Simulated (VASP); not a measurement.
# Dy3Br (Fm-3m) in VASP: a series of runs, part 2 of 2

VASP 6.6.1. The steps go on from the part before.

## 4. Relaxation of cell and atoms, PBE

This run uses another cell than the first one, of 29.86 Å³/atom.

INCAR reads:

```
SYSTEM = Dy3Br
PREC     = Accurate       ! precision mode
ENCUT    = 500            ! plane-wave cutoff, eV
EDIFF    = 1E-7           ! SCF threshold, eV
ISMEAR   = 0              ! smearing method
SIGMA    = 0.1            ! smearing width, eV
LREAL    = .FALSE.        ! projectors in reciprocal space
LASPH    = .TRUE.         ! aspherical terms in the spheres
NELM     = 200            ! most SCF steps
ALGO     = Normal         ! electronic algorithm
ISIF     = 3              ! what is computed and relaxed
LWAVE    = .FALSE.        ! write WAVECAR
LCHARG   = .FALSE.        ! write CHGCAR
GGA      = PE             ! functional
IBRION   = 2              ! ionic algorithm
NSW      = 100            ! ionic steps
EDIFFG   = -0.01          ! ionic threshold
GGA_COMPAT= .FALSE.      
NELMIN   = 4            
LMAXMIX  = 6              ! l up to which the mixer works
```

KPOINTS reads:

```
regular mesh
0
G
  10 10 10
  0 0 0
```

POSCAR reads:

```
Dy3Br
1.0
    0.0000000000      3.9088694112      3.9088694112
    3.9088694112      0.0000000000      3.9088694112
    3.9088694112      3.9088694112      0.0000000000
Dy Br
3 1
Direct
    0.7500000000      0.7500000000      0.7500000000
    0.5000000000      0.5000000000      0.5000000000
    0.2500000000      0.2500000000      0.2500000000
    0.0000000000      0.0000000000      0.0000000000
```

Potentials or basis: VASP PAW PBE potentials, release 64 (Dy_3, Br), 4f in core.

Command:

```console
cat potpaw_PBE.64/Dy_3/POTCAR potpaw_PBE.64/Br/POTCAR > POTCAR
mpirun -np 1 vasp_std > vasp.out
```

OUTCAR:

```text
SYSTEM = Dy3Br
   PREC = Accurate
   ENCUT = 500
   EDIFF = 1E-7
   ISMEAR = 0
   LREAL = .FALSE.
   LASPH = .TRUE.
   NELM = 200
   ISIF = 3
   GGA = PE
   IBRION = 2
   NSW = 100
   EDIFFG = -0.01
   NELMIN = 4

 ion  position               nearest neighbor table
   1  0.750  0.750  0.750-   2 3.39   2 3.39   2 3.39   2 3.39
   2  0.500  0.500  0.500-   1 3.39   3 3.39   3 3.39   3 3.39   3 3.39   1 3.39   1 3.39   1 3.39

   3  0.250  0.250  0.250-   2 3.39   2 3.39   2 3.39   2 3.39
   4  0.000  0.000  0.000-

  LATTYP: Found a face centered cubic cell.
 ALAT       =     7.8177388224

  Lattice vectors:

 A1 = (   0.0000000000,   3.9088694112,   3.9088694112)
 A2 = (   3.9088694112,   0.0000000000,   3.9088694112)
 A3 = (   3.9088694112,   3.9088694112,   0.0000000000)

Analysis of symmetry for initial positions (statically):
=====================================================================
 Subroutine PRICEL returns:
 Original cell was already a primitive cell.

 Routine SETGRP: Setting up the symmetry group for a
 face centered cubic supercell.

 Subroutine GETGRP returns: Found 48 space group operations
 (whereof 48 operations were pure point group operations)
 out of a pool of 48 trial point group operations.

The static configuration has the point symmetry O_h .

Analysis of symmetry for dynamics (positions and initial velocities):
=====================================================================
 Subroutine PRICEL returns:
 Original cell was already a primitive cell.

 Routine SETGRP: Setting up the symmetry group for a
 face centered cubic supercell.

 Subroutine GETGRP returns: Found 48 space group operations
 (whereof 48 operations were pure point group operations)
 out of a pool of 48 trial point group operations.

The dynamic configuration has the point symmetry O_h .

 Subroutine INISYM returns: Found 48 space group operations
 (whereof 48 operations are pure point group operations),
 and found     1 'primitive' translations

----------------------------------------------------------------------------------------

                                     Primitive cell

  volume of cell :     119.4493

  direct lattice vectors                    reciprocal lattice vectors
     0.000000000  3.908869411  3.908869411    -0.127914225  0.127914225  0.127914225
     3.908869411  0.000000000  3.908869411     0.127914225 -0.127914225  0.127914225
     3.908869411  3.908869411  0.000000000     0.127914225  0.127914225 -0.127914225

  length of vectors
     5.527976135  5.527976135  5.527976135     0.221553936  0.221553936  0.221553936

  position of ions in fractional coordinates (direct lattice)
     0.750000000  0.750000000  0.750000000
     0.500000000  0.500000000  0.500000000
     0.250000000  0.250000000  0.250000000
[... 111 lines left out ...]
 conjugate gradient relaxation of ions
 non-spin polarized calculation
 Gauss-broadening in eV      SIGMA  =   0.10
  energy-cutoff  :      500.00
  volume of cell :      119.45
 maximum number of plane-waves:      3071
   NGX = 21   NGY = 21   NGZ = 21

--------------------------------------- Ionic step        1  -------------------------------------------

 number of electron      34.0000004 magnetization

 Free energy of the ion-electron system (eV)
  ---------------------------------------------------
  ext. energy  EPLUGINS =         0.00000000
  ---------------------------------------------------
  free energy    TOTEN  =       -14.82095519 eV

  energy without entropy =      -14.78639821  energy(sigma->0) =      -14.80367670

------------------------ aborting loop because EDIFF is reached ----------------------------------------

  FORCE on cell =-STRESS in cart. coord.  units (eV):
  Direction    XX          YY          ZZ          XY          YZ          ZX
  --------------------------------------------------------------------------------------
  -------------------------------------------------------------------------------------
  Total        0.1260400      0.1260400      0.1260400      0.0000000      0.0000000     -0.0000000
  in kB        1.6905792      1.6905792      1.6905792      0.0000000      0.0000000     -0.0000000
  external PRESSURE =       1.6905792 kB  Pullay stress =       0.0000000 kB

 VOLUME and BASIS-vectors are now :
 -----------------------------------------------------------------------------
  energy-cutoff  :      500.00
  volume of cell :      119.45
      direct lattice vectors                 reciprocal lattice vectors
     0.000000000  3.908869411  3.908869411    -0.127914225  0.127914225  0.127914225
     3.908869411  0.000000000  3.908869411     0.127914225 -0.127914225  0.127914225
     3.908869411  3.908869411  0.000000000     0.127914225  0.127914225 -0.127914225

 POSITION                                       TOTAL-FORCE (eV/Angst)
 -----------------------------------------------------------------------------------
      5.86330      5.86330      5.86330         0.000000      0.000000      0.000000
      3.90887      3.90887      3.90887         0.000000      0.000000      0.000000
      1.95443      1.95443      1.95443        -0.000000     -0.000000     -0.000000
      0.00000      0.00000      0.00000         0.000000      0.000000      0.000000
 -----------------------------------------------------------------------------------
    total drift:                               -0.000000      0.000000      0.000000

  FREE ENERGIE OF THE ION-ELECTRON SYSTEM (eV)
  ---------------------------------------------------
  free  energy   TOTEN  =       -14.8209551856 eV

  energy  without entropy=      -14.7863982136  energy(sigma->0) =      -14.80367670

--------------------------------------- Ionic step        2  -------------------------------------------

 number of electron      34.0000004 magnetization

 Free energy of the ion-electron system (eV)
  ---------------------------------------------------
  ext. energy  EPLUGINS =         0.00000000
  ---------------------------------------------------
  free energy    TOTEN  =       -14.82127502 eV

  energy without entropy =      -14.78653300  energy(sigma->0) =      -14.80390401

 E-fermi :   3.8532     XC(G=0):  -9.7690

 val. band max:        3.8520317550   @ k =  -0.2000   0.2000   0.0000
 cond. band min:       3.8661664471   @ k =  -0.3000   0.4000   0.2000
 fundamental gap:      0.0141346921
 Fermi energy:         3.8531511277

 k-point     1 :       0.0000    0.0000    0.0000
  band No.  band energies     occupation
      1     -20.0264      2.00000
      2     -20.0264      2.00000
      3     -20.0264      2.00000
      4     -20.0124      2.00000
      5     -20.0124      2.00000
      6     -20.0124      2.00000
[... 565 lines left out ...]
     20       4.3316      0.00000
     21       5.3212      0.00000

 [... further k-points ...]

------------------------ aborting loop because EDIFF is reached ----------------------------------------

  FORCE on cell =-STRESS in cart. coord.  units (eV):
  Direction    XX          YY          ZZ          XY          YZ          ZX
  --------------------------------------------------------------------------------------
  -------------------------------------------------------------------------------------
  Total        0.0146227      0.0146227      0.0146227      0.0000000      0.0000000     -0.0000000
  in kB        0.1952425      0.1952425      0.1952425      0.0000000      0.0000000     -0.0000000
  external PRESSURE =       0.1952425 kB  Pullay stress =       0.0000000 kB

 VOLUME and BASIS-vectors are now :
 -----------------------------------------------------------------------------
  energy-cutoff  :      500.00
  volume of cell :      119.99
      direct lattice vectors                 reciprocal lattice vectors
    -0.000000000  3.914811386  3.914811386    -0.127720074  0.127720074  0.127720074
     3.914811386 -0.000000000  3.914811386     0.127720074 -0.127720074  0.127720074
     3.914811386  3.914811386  0.000000000     0.127720074  0.127720074 -0.127720074

 POSITION                                       TOTAL-FORCE (eV/Angst)
 -----------------------------------------------------------------------------------
      5.87222      5.87222      5.87222        -0.000000     -0.000000     -0.000000
      3.91481      3.91481      3.91481         0.000000     -0.000000     -0.000000
      1.95741      1.95741      1.95741         0.000000      0.000000      0.000000
      0.00000      0.00000      0.00000         0.000000     -0.000000     -0.000000
 -----------------------------------------------------------------------------------
    total drift:                               -0.000000      0.000000      0.000000

  FREE ENERGIE OF THE ION-ELECTRON SYSTEM (eV)
  ---------------------------------------------------
  free  energy   TOTEN  =       -14.8212750232 eV

  energy  without entropy=      -14.7865329964  energy(sigma->0) =      -14.80390401

 reached required accuracy - stopping structural energy minimisation
```

Run time: 1.8 min. Hardware: 1 thread of Intel Xeon 6975P-C (Granite Rapids), shared host; peak memory 0.31 GiB.

What came out:

* Free energy: -14.8213 eV
* Relaxed volume: 30.00 Å³/atom
* Relaxed cell: a = 5.536 Å, b = 5.536 Å, c = 5.536 Å, α = 60.00°, β = 60.00°, γ = 60.00°
* Space group after relaxing (to 0.1 Å): Fm-3m (No. 225)
* Energy gained by relaxing: 0.1 meV/atom
* Ionic steps: 2
* Pressure after relaxing: 0.0 GPa
* Band gap on the k mesh: zero (bands 17 and 18 overlap by 0.56 eV)

Step by step:
| step | energy change (eV) | largest force (eV/Å) | pressure (GPa) | volume (Å³) |
| --- | --- | --- | --- | --- |
| 1 | 0.0000 | 0.0000 | 0.17 | 119.45 |
| 2 | -0.0003 | 0.0000 | 0.02 | 119.99 |

Final structure:
```cif
data_structure
_symmetry_space_group_name_H-M 'P 1'
_symmetry_Int_Tables_number 1
_cell_length_a 5.5364
_cell_length_b 5.5364
_cell_length_c 5.5364
_cell_angle_alpha 60.000
_cell_angle_beta 60.000
_cell_angle_gamma 60.000
_cell_volume 119.99
loop_
_atom_site_label
_atom_site_type_symbol
_atom_site_fract_x
_atom_site_fract_y
_atom_site_fract_z
_atom_site_occupancy
Dy1 Dy 0.75000 0.75000 0.75000 1
Dy2 Dy 0.50000 0.50000 0.50000 1
Dy3 Dy 0.25000 0.25000 0.25000 1
Br1 Br 0.00000 0.00000 0.00000 1
```

Levels at points of the mesh, in eV from the Fermi level:
```csv
k point,band 15,band 16,band 17,band 18,band 19,band 20
"(0.00, 0.00, 0.00)",-1.38,-1.38,0.30,0.30,0.30,1.47
"(0.50, 0.00, 0.00)",-1.06,-0.13,-0.13,-0.07,0.24,0.24
"(0.50, 0.50, 0.00)",-1.99,-0.03,0.10,0.21,0.21,0.27
```

Caveat: spin-orbit coupling is left out, which moves the levels of the heavy elements; the 4f electrons are frozen in the core, so they carry no moment and show no levels; the run has no spin polarisation.

## 5. Relaxation of cell and atoms, PBE

INCAR reads:

```
SYSTEM = Dy3Br
PREC = Accurate
ENCUT = 500
EDIFF = 1E-7
ISMEAR = 0
SIGMA = 0.1
LREAL = .FALSE.
LASPH = .TRUE.
NELM = 200
ALGO = Normal
ISIF = 3
LWAVE = .FALSE.
LCHARG = .FALSE.
GGA = PE
IBRION = 2
NSW = 100
EDIFFG = -0.01
GGA_COMPAT = .FALSE.
NELMIN = 4
LMAXMIX = 6
```

KPOINTS is that of step 4.

POSCAR reads:

```
Dy3Br
1.0
    0.0000000000      4.0099291000      4.0099291000
    4.0099291000      0.0000000000      4.0099291000
    4.0099291000      4.0099291000      0.0000000000
Dy Br
3 1
Direct
    0.7500000000      0.7500000000      0.7500000000
    0.5000000000      0.5000000000      0.5000000000
    0.2500000000      0.2500000000      0.2500000000
    0.0000000000      0.0000000000      0.0000000000
```

Command:

```console
cat potpaw_PBE.64/Dy_3/POTCAR potpaw_PBE.64/Br/POTCAR > POTCAR
mpirun -np 1 vasp_std > vasp.out
```

Run time: 3.1 min. Hardware: 1 thread of Intel Xeon 6975P-C (Granite Rapids), shared host; peak memory 0.33 GiB.

It converged, with:

| Item | Value |
| --- | --- |
| Free energy | -14.8216 eV |
| Relaxed volume | 30.03 Å³/atom |
| Relaxed cell | a = 5.538 Å, b = 5.538 Å, c = 5.538 Å, α = 60.00°, β = 60.00°, γ = 60.00° |
| Space group after relaxing (to 0.1 Å) | Fm-3m (No. 225) |
| Energy gained by relaxing | 15.0 meV/atom |
| Ionic steps | 3 |
| Pressure after relaxing | 0.0 GPa |
| Band gap on the k mesh | zero (bands 17 and 18 overlap by 0.56 eV) |

Step by step:
| step | energy change (eV) | largest force (eV/Å) | pressure (GPa) | volume (Å³) |
| --- | --- | --- | --- | --- |
| 1 | 0.0000 | 0.0000 | -2.04 | 128.96 |
| 2 | -0.0583 | 0.0000 | -0.36 | 121.43 |
| 3 | -0.0599 | 0.0000 | -0.01 | 120.11 |

Final structure:
```cif
data_structure
_symmetry_space_group_name_H-M 'P 1'
_symmetry_Int_Tables_number 1
_cell_length_a 5.5381
_cell_length_b 5.5381
_cell_length_c 5.5381
_cell_angle_alpha 60.000
_cell_angle_beta 60.000
_cell_angle_gamma 60.000
_cell_volume 120.11
loop_
_atom_site_label
_atom_site_type_symbol
_atom_site_fract_x
_atom_site_fract_y
_atom_site_fract_z
_atom_site_occupancy
Dy1 Dy 0.75000 0.75000 0.75000 1
Dy2 Dy 0.50000 0.50000 0.50000 1
Dy3 Dy 0.25000 0.25000 0.25000 1
Br1 Br 0.00000 0.00000 0.00000 1
```

Levels at points of the mesh, in eV from the Fermi level:
| k point | band 14 | band 15 | band 16 | band 17 | band 18 | band 19 | band 20 | band 21 |
| --- | --- | --- | --- | --- | --- | --- | --- | --- |
| (0.00, 0.00, 0.00) | -3.97 | -1.37 | -1.37 | 0.30 | 0.30 | 0.30 | 1.47 | 1.47 |
| (0.50, 0.00, 0.00) | -1.10 | -1.06 | -0.13 | -0.13 | -0.07 | 0.24 | 0.24 | 1.29 |
| (0.50, 0.50, 0.00) | -2.04 | -1.99 | -0.03 | 0.10 | 0.21 | 0.21 | 0.27 | 1.31 |

Caveat: spin-orbit coupling is left out, which moves the levels of the heavy elements; the 4f electrons are frozen in the core, so they carry no moment and show no levels; the run has no spin polarisation. Spin polarisation is off, so any magnetic state and its effect on volume and gap are missing.

## 6. The runs side by side

| task | cell | k mesh | gap on the mesh (eV) | pressure (GPa) | relaxed volume (Å³/atom) |
| --- | --- | --- | --- | --- | --- |
| single point | a = 5.671 Å, angles 60.0°, 4 atoms | 4 × 4 × 4 | none | -2.2 | - |
| single point | a = 5.528 Å, angles 60.0°, 4 atoms | 10 × 10 × 10 | none | 0.2 | - |
| relaxation of cell and atoms | relaxed from a = 5.528 Å, angles 60.0°, 4 atoms | 10 × 10 × 10 | none | 0.0 | 30.00 |
| relaxation of cell and atoms | relaxed from a = 5.671 Å, angles 60.0°, 4 atoms | 10 × 10 × 10 | none | 0.0 | 30.03 |

Alike in all rows: level PBE; potentials or basis VASP PAW PBE potentials, release 64 (Dy_3, Br), 4f in core; no spin polarisation; cutoff (eV) 500; smearing gaussian 0.1 eV.

Caveats: spin-orbit coupling is left out, which moves the levels of the heavy elements; the 4f electrons are frozen in the core, so they carry no moment and show no levels; the run has no spin polarisation.

Total energies depend on the potentials used, so only differences within one code and one set of settings carry meaning.

The gap in the log of VASP goes by the Fermi energy; the results here count the filled bands.